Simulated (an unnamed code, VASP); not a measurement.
**Two plane-wave programs on Al3CrN4**

```
Al Cr N
1.0
     4.10528    0.00000    0.00000
     0.00000    4.10528    0.00000
     0.00000    0.00000    4.10528
Al Cr N
3 1 4
Direct
  0.50000 0.00000 0.50000
  0.00000 0.50000 0.50000
  0.50000 0.50000 0.00000
  0.00000 0.00000 0.00000
  0.50000 0.50000 0.50000
  0.00000 0.50000 0.00000
  0.50000 0.00000 0.00000
  0.00000 0.00000 0.50000
```

Alike in both runs: functional PBE; k mesh 10 × 10 × 10; occupations gaussian, width 0.01 eV; collinear spin.

The unnamed code relaxed the structure, and its values are those at the end. VASP's run is a single point on that final structure, the one shown.

|  | VASP | unnamed code |
| --- | --- | --- |
| version | VASP 6.6.1 | unnamed code |
| potentials or method | VASP PAW PBE potentials, release 64 (Al, Cr_pv, N) | scalar-relativistic, plane waves, PAW |
| plane-wave cutoff (eV) | 600 | 420 |
| valence electrons in the cell | 41 | 43 |

|  | VASP | unnamed code | unnamed code less VASP |
| --- | --- | --- | --- |
| gap on the k mesh at the Fermi level (eV) | 0.18 | 0.17 | -0.003 |
| least direct gap on the mesh (eV) | 0.83 | 0.85 | +0.015 |
| pressure (GPa) | -0.2 | 0.0 | +0.26 |
| net moment per atom (μB) | 0.37 | 0.37 | 0.000 |
| size of the moment on the site where the two differ most (μB) | 2.68 | 2.32 | -0.358 |

Site moments also hang on the region over which each program counts them. With one functional, cell and mesh, what is left measures potentials, basis and numerics. VASP's potentials hold 41 valence electrons a cell and the unnamed code's 43, so a difference there can come from the potentials and not from the codes.

Time and hardware:

- unnamed code: 57 s of wall time on 1 thread of an Intel Xeon Platinum 8259CL (Skylake/Cascade Lake), started by `dft run input.yaml --threads 1 --pin off --max-ram 2560MiB --backend cpu --events-out ev --progress --plain --runs-dir out`.

Each run was timed once on a host shared with other jobs, which can slow it. The unnamed code's time covers its whole relaxation, of 3 steps. The unnamed code was a development build. These times show the scale of the cost.
